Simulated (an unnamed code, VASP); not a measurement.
# One calculation of RbCl, two programs

Contents of INCAR:

```
SYSTEM = RbCl
PREC = Accurate ; ENCUT = 500
EDIFF = 1E-6 ; ISMEAR = -1
SIGMA = 0.05 ; LREAL = .False.
LASPH = .True. ; NELM = 120
ALGO = Normal ; ISIF = 2
LWAVE = .False. ; LCHARG = .True.
GGA = CA ; LELF = .True.
LVHAR = .True. ; NBANDS = 15
GGA_COMPAT = .False.
```

The input KPOINTS:

```
Automatic mesh
0
Gamma
  7 7 7
  0 0 0
```

The input POSCAR:

```
RbCl
1.0
    0.0000000000      3.2956827511      3.2956827511
    3.2956827511      0.0000000000      3.2956827511
    3.2956827511      3.2956827511      0.0000000000
Rb Cl
1 1
Direct
    0.0000000000      0.0000000000      0.0000000000
    0.5000000000      0.5000000000      0.5000000000
```

input.yaml

```yaml
crystal:
  lattice:
    - [0.0, 3.2956827511, 3.2956827511]
    - [3.2956827511, 0.0, 3.2956827511]
    - [3.2956827511, 3.2956827511, 0.0]
  atoms:
    - { symbol: Rb, position: [0.0, 0.0, 0.0] }
    - { symbol: Cl, position: [0.5, 0.5, 0.5] }
hamiltonian:
  xc: lda
  pseudopotentials: { kind: paw }
kpoints:
  mp_grid: { grid: [7, 7, 7] }
scf:
  occupations: { method: fermi_dirac, width: 0.05 }
output:
  forces: true
  stress: true
  eigenvalues: true
  write_density: true
  write_potential: true
  elf: true
  volumetric_format: npy
```

Alike in both runs: task single point; functional LDA; k mesh 7 × 7 × 7; occupations fermi-dirac, width 0.05 eV; no spin polarisation.

|  | VASP | unnamed code |
| --- | --- | --- |
| version | VASP 6.6.1 | unnamed code |
| potentials or method | VASP PAW LDA potentials, release 64 (Rb_sv, Cl) | unnamed-code PAW |
| plane-wave cutoff (eV) | 500 | 420 |
| valence electrons in the cell | 16 | 16 |

|  | VASP | unnamed code | unnamed code less VASP |
| --- | --- | --- | --- |
| gap on the k mesh at the Fermi level (eV) | 4.54 | 4.54 | -0.007 |
| least direct gap on the mesh (eV) | 4.54 | 4.54 | -0.007 |
| pressure (GPa) | -1.7 | -1.7 | -0.01 |

LDA's correlation is that of Perdew and Zunger in VASP and of Perdew and Wang (1992) in the unnamed code.

Noted on the unnamed code's run: odd divisions of the mesh miss points on the zone boundary, where band edges often lie, so the gap on the mesh can be too wide.

Cost of the runs:

|  | VASP | unnamed code |
| --- | --- | --- |
| wall time | not given | 1.1 s |
| run on | 1 core | 1 thread |
| processor | AMD EPYC 7R13 | Intel Xeon at 2.3 GHz |
| launch command | `mpirun -np 1 vasp_std > vasp.out` | `dft run input.yaml --threads 1 --pin off --max-ram 3584MiB --backend cpu --events-out ev --progress --plain --runs-dir out` |

Each run was timed once on a host shared with other jobs, which can slow it. A time includes anything else that the run computed. The unnamed code was a development build. These times show the scale of the cost.
